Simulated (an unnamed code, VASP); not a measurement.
# Si3Sn in VASP and in the unnamed code

File POSCAR:

```
Si3Sn
1.0
    2.0636129368      1.1914274847      6.7637776796
   -2.0636129368      1.1914274847      6.7637776796
    0.0000000000     -2.3828549690      6.7637776796
Si Sn
3 1
Direct
    1.0061337069      0.0061337069      0.0061337069
    0.4931881578      0.4931881578      0.4931881578
    0.3753444186      0.3753444186      0.3753444186
    0.8753337167      0.8753337167      0.8753337167
```

File INCAR.step1:

```
SYSTEM = Si3Sn
ALGO = Normal ; EDIFF = 1E-4
ENCUT = 520 ; GGA = PE
ISMEAR = 0 ; LASPH = .TRUE.
LCHARG = .FALSE. ; LREAL = .FALSE.
LWAVE = .TRUE. ; NBANDS = 21
NELM = 60 ; PREC = Accurate
SIGMA = 0.01
```

File INCAR.step2:

```
SYSTEM = Si3Sn
ALGO = Normal ; EDIFF = 1E-6
ENCUT = 520 ; ISIF = 2
ISMEAR = 0 ; ISTART = 1
LASPH = .TRUE. ; LCHARG = .FALSE.
LMIXTAU = .TRUE. ; LREAL = .FALSE.
LWAVE = .FALSE. ; METAGGA = R2SCAN
NBANDS = 21 ; NELM = 60
PREC = Accurate ; SIGMA = 0.01
```

KPOINTS

```
k-points
0
G
  6 6 6
  0 0 0
```

Input for the unnamed code:

```yaml
crystal:
  lattice:
    - [2.0636129368, 1.1914274847, 6.7637776796]
    - [-2.0636129368, 1.1914274847, 6.7637776796]
    - [0.0, -2.382854969, 6.7637776796]
  atoms:
    - { symbol: Si, position: [1.0061337069, 0.0061337069, 0.0061337069] }
    - { symbol: Si, position: [0.4931881578, 0.4931881578, 0.4931881578] }
    - { symbol: Si, position: [0.3753444186, 0.3753444186, 0.3753444186] }
    - { symbol: Sn, position: [0.8753337167, 0.8753337167, 0.8753337167] }
kpoints:
  mp_grid: { grid: [6, 6, 6] }
hamiltonian:
  xc: r2scan
scf:
  occupations: { method: fixed }
  n_extra_bands: 5
output:
  forces: true
  stress: true
  eigenvalues: true
```

Alike in both runs: task single point; functional r2SCAN; k mesh 6 × 6 × 6; no spin polarisation.

|  | VASP | unnamed code |
| --- | --- | --- |
| version | VASP 6.6.1 | unnamed code |
| potentials or method | VASP PAW PBE potentials, release 64 (Si, Sn_d) | plane waves, PAW |
| plane-wave cutoff (eV) | 520 | 500 |
| occupations | gaussian, width 0.01 eV | fixed |
| valence electrons in the cell | 26 | 26 |

|  | VASP | unnamed code | unnamed code less VASP |
| --- | --- | --- | --- |
| gap on the k mesh at the Fermi level (eV) | 0.39 | 0.39 | +0.002 |
| pressure (GPa) | -4.1 | -4.0 | +0.13 |
| traceless stress, the component that is largest in VASP (GPa) | -0.09 | -0.09 | 0.000 |
| rms of the force components (eV/Å) | 0.055 | 0.053 | -0.0022 |

VASP's potentials were made for PBE, not for r2SCAN. Atom by atom the forces differ by 0.003 eV/Å (rms over components).

How long it took:

- unnamed code: 4.2 s of wall time on 2 threads of an Intel Xeon 6975P-C (Granite Rapids), started by `dft run input.yaml --threads 2 --pin off --max-ram 2764MiB --backend cpu --events-out ev --progress --plain --runs-dir out`.

Each run was timed once on a shared host, so it is rough. A time includes anything else that the run computed. The unnamed code was a development build. These times show the scale of the cost.
